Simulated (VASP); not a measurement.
# Li27HN in VASP: further runs

Runs on Li27HN. Level: PBE. Tasks: single point.

Everything below comes from runs of VASP 6.6.1. Logs are shortened: lines on timing, memory, paths and dates and some standing lists are left out, and cuts for length are marked.

**1. The cell of the first run**

The cell holds a slab with vacuum, 29 atoms: a = 10.470 Å, b = 10.470 Å, c = 16.490 Å, α = 90.00°, β = 90.00°, γ = 90.00°.

**2. Single point, PBE**

Input file INCAR:

```
SYSTEM = Li27HN
PREC = Accurate
ENCUT = 520
EDIFF = 1E-6
ISMEAR = 0
SIGMA = 0.15
LREAL = Auto
LASPH = .True.
NELM = 100
ALGO = Normal
ISIF = 2
LWAVE = .False.
LCHARG = .True.
GGA = PE
LELF = .True.
LVHAR = .True.
NBANDS = 64
```

Input file KPOINTS:

```
Automatic mesh
0
Gamma
  2 2 1
  0 0 0
```

Input file POSCAR:

```
Li27HN
1.0
   10.4700000000      0.0000000000      0.0000000000
    0.0000000000     10.4700000000      0.0000000000
    0.0000000000      0.0000000000     16.4900000000
Li N H
27 1 1
Direct
    0.0000000000      0.0000000000      0.0606428000
    0.3333333000      0.0000000000      0.0606428000
    0.6666667000      0.0000000000      0.0606428000
    0.0000000000      0.3333333000      0.0606428000
    0.3333333000      0.3333333000      0.0606428000
    0.6666667000      0.3333333000      0.0606428000
    0.0000000000      0.6666667000      0.0606428000
    0.3333333000      0.6666667000      0.0606428000
    0.6666667000      0.6666667000      0.0606428000
    0.1562712304      0.1770748008      0.1662695024
    0.5106331846      0.1773270666      0.1663446375
    0.8331643970      0.1599551332      0.1629811331
    0.1736107019      0.4999362582      0.1629419241
    0.4933857130      0.4999255052      0.1630696216
    0.8336522904      0.5001625827      0.1679311693
    0.1563973975      0.8230959671      0.1663489213
    0.5105011305      0.8228608505      0.1663766480
    0.8331735540      0.8401856430      0.1630157304
    0.0007342606      0.0001696498      0.2676600427
    0.3336088795      0.0003293094      0.2542816560
    0.6659067205      0.0001111658      0.2677405710
   -0.0313833034      0.3648386965      0.2695285722
    0.3331642908      0.3324712555      0.2676943657
    0.6987326924      0.3650568736      0.2697180901
   -0.0310386443      0.6352910404      0.2695231451
    0.3332373896      0.6673365505      0.2677005656
    0.6984682447      0.6350037753      0.2697747968
    0.8338466724      0.5002233354      0.2818901542
    0.8344978654      0.5004307660      0.3446793337
```

Potentials or basis: VASP PAW PBE potentials, release 64 (Li_sv, N, H).

Launch:

```sh
cat potpaw_PBE.64/Li_sv/POTCAR potpaw_PBE.64/N/POTCAR potpaw_PBE.64/H/POTCAR > POTCAR
mpirun -np 1 vasp_std > vasp.out
```

OUTCAR:

```text
SYSTEM = Li27HN
   PREC = Accurate
   ENCUT = 520
   EDIFF = 1E-6
   ISMEAR = 0
   LREAL = Auto
   LASPH = .True.
   NELM = 100
   ISIF = 2
   GGA = PE

 ion  position               nearest neighbor table
   1  0.000  0.000  0.061-
   2  0.333  0.000  0.061-
   3  0.667  0.000  0.061-
   4  0.000  0.333  0.061-
   5  0.333  0.333  0.061-
   6  0.667  0.333  0.061-
   7  0.000  0.667  0.061-
   8  0.333  0.667  0.061-
   9  0.667  0.667  0.061-
  10  0.156  0.177  0.166-
  11  0.511  0.177  0.166-
  12  0.833  0.160  0.163-
  13  0.174  0.500  0.163-
  14  0.493  0.500  0.163-
  15  0.834  0.500  0.168-  28 1.88
  16  0.156  0.823  0.166-
  17  0.511  0.823  0.166-
  18  0.833  0.840  0.163-
  19  0.001  0.000  0.268-
  20  0.334  0.000  0.254-
  21  0.666  0.000  0.268-
  22  0.969  0.365  0.270-  28 2.01
  23  0.333  0.332  0.268-
  24  0.699  0.365  0.270-  28 2.01
  25  0.969  0.635  0.270-  28 2.01
  26  0.333  0.667  0.268-
  27  0.698  0.635  0.270-  28 2.01
  28  0.834  0.500  0.282-  29 1.04  15 1.88  27 2.01  22 2.01  25 2.01  24 2.01
  29  0.834  0.500  0.345-  28 1.04

  LATTYP: Found a simple tetragonal cell.
 ALAT       =    10.4700000000
 C/A-ratio  =     1.5749761223

  Lattice vectors:

 A1 = (  10.4700000000,   0.0000000000,   0.0000000000)
 A2 = (   0.0000000000,  10.4700000000,   0.0000000000)
 A3 = (   0.0000000000,   0.0000000000,  16.4900000000)

Analysis of symmetry for initial positions (statically):
=====================================================================
 Subroutine PRICEL returns:
 Original cell was already a primitive cell.

 Routine SETGRP: Setting up the symmetry group for a
 simple tetragonal supercell.

 Subroutine GETGRP returns: Found  1 space group operations
 (whereof  1 operations were pure point group operations)
 out of a pool of 16 trial point group operations.

The static configuration has the point symmetry C_1 .

Analysis of symmetry for dynamics (positions and initial velocities):
=====================================================================
 Subroutine PRICEL returns:
 Original cell was already a primitive cell.
[... 139 lines left out ...]
   ENCUT  =  520.0 eV  38.22 Ry    6.18 a.u.  19.47 19.47 30.66*2*pi/ulx,y,z
   NELM   =    100;   NELMIN=  2; NELMDL= -5     # of ELM steps
   EDIFF  = 0.1E-05   stopping-criterion for ELM
   LREAL  =      T    real-space projection
   EDIFFG = 0.1E-04   stopping-criterion for IOM
   NSW    =      0    number of steps for IOM
   IBRION =     -1    ionic relax: 0-MD 1-quasi-New 2-CG
   NFREE  =      0    steps in history (QN), initial steepest desc. (CG)
   ISIF   =      2    stress and relaxation
   ISYM   =      2    0-nonsym 1-usesym 2-fastsym
   POTIM  = 0.5000    time-step for ionic-motion
   TEBEG  =    0.0;   TEEND  =   0.0 temperature during run
   PSTRESS=    0.0 pullay stress
   NELECT =      87.0000    total number of electrons
   NUPDOWN=      -1.0000    fix difference up-down
   EMIN   =  10.00;   EMAX   =-10.00  energy-range for DOS
   EFERMI =   0.00;   METHOD = LEGACY
   ISMEAR =     0;   SIGMA  =   0.15  broadening in eV -4-tet -1-fermi 0-gaus
   EFERMI_NEDOS =   21; number of points for ismear=-14 and -15
   IALGO  =     38    algorithm
   IMIX   =      4    mixing-type and parameters
     AMIX     =   0.40;   BMIX     =  1.00
     AMIX_MAG =   1.60;   BMIX_MAG =  1.00
  volume/ion in A,a.u.               =      62.33       420.64
  Fermi-wavevector in a.u.,A,eV,Ry     =   0.595493  1.125318  4.824786  0.354612
  Thomas-Fermi vector in A             =   1.645478
   LORBIT       =      0    0 simple, 1 ext, 2 COOP (PROOUT), +10 PAW based schemes
   GGA     = PE    functional components
   LHFCALC =     F    Hartree Fock is set to
   AEXX    =    0.0000 exact exchange contribution
   IVDW    =     0    specifies the selected vdW correction
   LEPSILON=     F    determine dielectric tensor
   LRPA    =     F    only Hartree local field effects (RPA)
 non-spin polarized calculation
 Gauss-broadening in eV      SIGMA  =   0.15
  energy-cutoff  :      520.00
  volume of cell :     1807.65
 maximum number of plane-waves:     48725
 NGX is ok and might be reduce to    80

 number of electron      86.9999963 magnetization

 Free energy of the ion-electron system (eV)
  ---------------------------------------------------
  ext. energy  EPLUGINS =         0.00000000
  ---------------------------------------------------
  free energy    TOTEN  =       -59.17002324 eV

  energy without entropy =      -59.00611396  energy(sigma->0) =      -59.08806860

 E-fermi :  -1.6414     XC(G=0):  -3.2303

 val. band max:       -1.7813731649   @ k =   0.5000   0.5000   0.0000
 cond. band min:      -1.6234714311   @ k =   0.0000   0.5000   0.0000
 fundamental gap:      0.1579017338
 Fermi energy:        -1.6413896084

 k-point     1 :       0.0000    0.0000    0.0000
  band No.  band energies     occupation
      1     -49.0063      2.00000
      2     -49.0061      2.00000
      3     -49.0054      2.00000
      4     -49.0054      2.00000
      5     -48.9633      2.00000
      6     -48.9627      2.00000
[... 221 lines left out ...]
     54      -0.5585      0.00000
     55      -0.4678      0.00000
 [bands above 55 left out]

------------------------ aborting loop because EDIFF is reached ----------------------------------------

  FORCE on cell =-STRESS in cart. coord.  units (eV):
  Direction    XX          YY          ZZ          XY          YZ          ZX
  --------------------------------------------------------------------------------------
  -------------------------------------------------------------------------------------
  Total       -6.8985737     -6.8970151     -0.2234246     -0.0049641     -0.0108806     -0.0210478
  in kB       -6.1144285     -6.1130471     -0.1980284     -0.0043999     -0.0096438     -0.0186554
  external PRESSURE =      -4.1418347 kB  Pullay stress =       0.0000000 kB

 VOLUME and BASIS-vectors are now :
 -----------------------------------------------------------------------------
  energy-cutoff  :      520.00
  volume of cell :     1807.65
      direct lattice vectors                 reciprocal lattice vectors
    10.470000000  0.000000000  0.000000000     0.095510984  0.000000000  0.000000000
     0.000000000 10.470000000  0.000000000     0.000000000  0.095510984  0.000000000
     0.000000000  0.000000000 16.490000000     0.000000000  0.000000000  0.060642814

 POSITION                                       TOTAL-FORCE (eV/Angst)
 -----------------------------------------------------------------------------------
      0.00000      0.00000      1.00000         0.071166      0.000067     -0.015928
      3.49000      0.00000      1.00000         0.000585      0.000651      0.157420
      6.98000      0.00000      1.00000        -0.073374      0.000160     -0.018390
      0.00000      3.49000      1.00000        -0.011344      0.010255     -0.033069
      3.49000      3.49000      1.00000         0.002087     -0.071115     -0.015196
      6.98000      3.49000      1.00000         0.010506      0.014344     -0.029826
[... 21 lines left out ...]
      8.73037      5.23734      4.64837        -0.002200     -0.003912      0.030670
      8.73719      5.23951      5.68376        -0.004728     -0.001749      0.033162
 -----------------------------------------------------------------------------------
    total drift:                                0.011653      0.000570     -0.004735

  FREE ENERGIE OF THE ION-ELECTRON SYSTEM (eV)
  ---------------------------------------------------
  free  energy   TOTEN  =       -59.1700232395 eV

  energy  without entropy=      -59.0061139591  energy(sigma->0) =      -59.08806860
```

OSZICAR:

```text
N       E                     dE             d eps       ncg     rms          rms(c)
DAV:   1     0.466902791166E+03    0.46690E+03   -0.41142E+04   600   0.109E+03
DAV:   2     0.845807088872E+02   -0.38232E+03   -0.36043E+03   600   0.291E+02
DAV:   3    -0.237529292198E+02   -0.10833E+03   -0.10676E+03   936   0.909E+01
[... 15 lines left out ...]
DAV:  19    -0.591699270643E+02   -0.22359E-03   -0.19926E-05   592   0.104E-02    0.368E-03
DAV:  20    -0.591700041376E+02   -0.77073E-04   -0.41721E-06   568   0.538E-03    0.176E-03
DAV:  21    -0.591700198340E+02   -0.15696E-04   -0.10106E-06   488   0.280E-03    0.520E-04
DAV:  22    -0.591700229339E+02   -0.30999E-05   -0.21438E-07   440   0.160E-03    0.248E-04
DAV:  23    -0.591700232395E+02   -0.30557E-06   -0.10007E-07   424   0.104E-03
   1 F= -.59170023E+02 E0= -.59088069E+02  d E =-.163909E+00
```

Wall time 12 min (1 thread of Intel Xeon 6975P-C (Granite Rapids), shared host); peak memory 1.6 GiB.

What came out:

```
Free energy            : -59.1700 eV
Largest force          : 0.157 eV/Å
Band gap on the k mesh : zero (an odd number of electrons rules out a gap without spin polarisation)
```

Forces on the atoms (eV/Å):
```
Li   0.071  0.000 -0.016
Li   0.001  0.001  0.157
Li  -0.073  0.000 -0.018
Li  -0.011  0.010 -0.033
Li   0.002 -0.071 -0.015
Li   0.011  0.014 -0.030
Li  -0.010 -0.009 -0.033
Li   0.002  0.071 -0.014
Li   0.009 -0.013 -0.029
Li   0.000 -0.003  0.004
Li   0.000 -0.004  0.002
Li   0.003  0.006  0.000
Li  -0.006  0.002 -0.002
Li   0.005  0.001 -0.001
Li   0.000  0.001 -0.026
Li   0.000  0.003  0.003
Li   0.001  0.002  0.003
Li   0.004 -0.008  0.000
Li  -0.003  0.001  0.005
Li  -0.003 -0.001 -0.010
Li   0.002  0.001  0.005
Li   0.014 -0.010 -0.006
Li   0.001  0.003  0.005
Li  -0.011 -0.015 -0.006
Li   0.008  0.011 -0.006
Li   0.002 -0.002  0.004
Li  -0.009  0.017 -0.008
N   -0.002 -0.004  0.031
H   -0.005 -0.002  0.033
```

Caveat: the cutoff is under 1.25 times the usual one of these potentials, so pressure, stress and relaxed cells hold a basis-set (Pulay) error; there is no dipole correction, which matters where the two faces differ.

**3. Single point, PBE**

Input file INCAR:

```
PREC     = Accurate       # precision mode
ENCUT    = 520            # plane-wave cutoff, eV
EDIFF    = 1E-7           # SCF threshold, eV
ISMEAR   = 0              # smearing method
SIGMA    = 0.15           # smearing width, eV
LREAL    = Auto         
LASPH    = T              # aspherical terms in the spheres
NELM     = 60             # most SCF steps
ALGO     = Normal         # electronic algorithm
ISIF     = 2              # what is computed and relaxed
LWAVE    = F              # write WAVECAR
LCHARG   = F              # write CHGCAR
GGA      = PE             # functional
NBANDS   = 64             # bands
```

Input file KPOINTS:

```
Automatic mesh
0
Gamma
  2 2 1
```

Input file POSCAR:

```
Li27HN
1.0
   10.4700000000      0.0000000000      0.0000000000
    0.0000000000     10.4700000000      0.0000000000
    0.0000000000      0.0000000000     16.4900000000
Li N H
27 1 1
Direct
    0.0000000000      0.0000000000      0.0606428138
    0.3333333333      0.0000000000      0.0606428138
    0.6666666667      0.0000000000      0.0606428138
    0.0000000000      0.3333333333      0.0606428138
    0.3333333333      0.3333333333      0.0606428138
    0.6666666667      0.3333333333      0.0606428138
    0.0000000000      0.6666666667      0.0606428138
    0.3333333333      0.6666666667      0.0606428138
    0.6666666667      0.6666666667      0.0606428138
    0.1562712512      0.1770747851      0.1662694967
    0.5106331423      0.1773270296      0.1663446331
    0.8331643744      0.1599551098      0.1629811401
    0.1736106972      0.4999362942      0.1629419042
    0.4933856734      0.4999255014      0.1630696180
    0.8336522445      0.5001625597      0.1679311704
    0.1563974212      0.8230959885      0.1663489388
    0.5105011461      0.8228608405      0.1663766525
    0.8331735435      0.8401856734      0.1630157065
    0.0007342884      0.0001696275      0.2676600364
    0.3336088825      0.0003293219      0.2542816859
    0.6659066858      0.0001111748      0.2677405700
   -0.0313832856      0.3648386819      0.2695285628
    0.3331642789      0.3324712512      0.2676943602
    0.6987326648      0.3650568290      0.2697180716
   -0.0310386819      0.6352910220      0.2695231656
    0.3332373448      0.6673365807      0.2677005458
    0.6984681948      0.6350038204      0.2697747726
    0.8338467049      0.5002233047      0.2818901759
    0.8344978988      0.5004307545      0.3446793208
```

Potentials or basis: VASP PAW PBE potentials, release 64 (Li_sv, N, H).

Launch:

```sh
cat potpaw_PBE.64/Li_sv/POTCAR potpaw_PBE.64/N/POTCAR potpaw_PBE.64/H/POTCAR > POTCAR
mpirun -np 1 vasp_std > vasp.out
```

Wall time 11 min (1 thread of Intel Xeon 6975P-C (Granite Rapids), shared host); peak memory 1.6 GiB.

Results (log left out):

* Free energy: -59.1700 eV
* Largest force: 0.157 eV/Å
* Band gap on the k mesh: zero (an odd number of electrons rules out a gap without spin polarisation)

Forces in eV/Å, atoms in the order of the input:
```
Li   0.071  0.000 -0.016
Li   0.001  0.001  0.157
Li  -0.073  0.000 -0.018
Li  -0.011  0.010 -0.033
Li   0.002 -0.071 -0.015
Li   0.011  0.014 -0.030
Li  -0.010 -0.009 -0.033
Li   0.002  0.071 -0.014
Li   0.009 -0.013 -0.029
Li   0.000 -0.003  0.004
Li   0.000 -0.004  0.002
Li   0.003  0.006  0.000
Li  -0.006  0.002 -0.002
Li   0.005  0.001 -0.001
Li   0.000  0.001 -0.026
Li   0.000  0.003  0.003
Li   0.001  0.002  0.003
Li   0.004 -0.008  0.000
Li  -0.003  0.001  0.005
Li  -0.003 -0.001 -0.010
Li   0.002  0.001  0.005
Li   0.014 -0.010 -0.006
Li   0.001  0.003  0.005
Li  -0.011 -0.015 -0.006
Li   0.008  0.011 -0.006
Li   0.002 -0.002  0.004
Li  -0.009  0.017 -0.008
N   -0.002 -0.004  0.031
H   -0.005 -0.002  0.033
```

Levels at points of the mesh, in eV from the Fermi level:
```
           k point  band 40  band 41  band 42  band 43  band 44  band 45
(0.00, 0.00, 0.00)    -0.74    -0.74    -0.33    -0.20    -0.20     0.14
(0.50, 0.00, 0.00)    -0.60    -0.42     0.02     0.04     0.08     0.22
(0.00, 0.50, 0.00)    -0.60    -0.42     0.02     0.04     0.08     0.22
(0.50, 0.50, 0.00)    -0.45    -0.35    -0.35    -0.35    -0.29    -0.14
```

Caveat: the cutoff is under 1.25 times the usual one of these potentials, so pressure, stress and relaxed cells hold a basis-set (Pulay) error; there is no dipole correction, which matters where the two faces differ.

The gap in the log of VASP goes by the Fermi energy; the results here count the filled bands.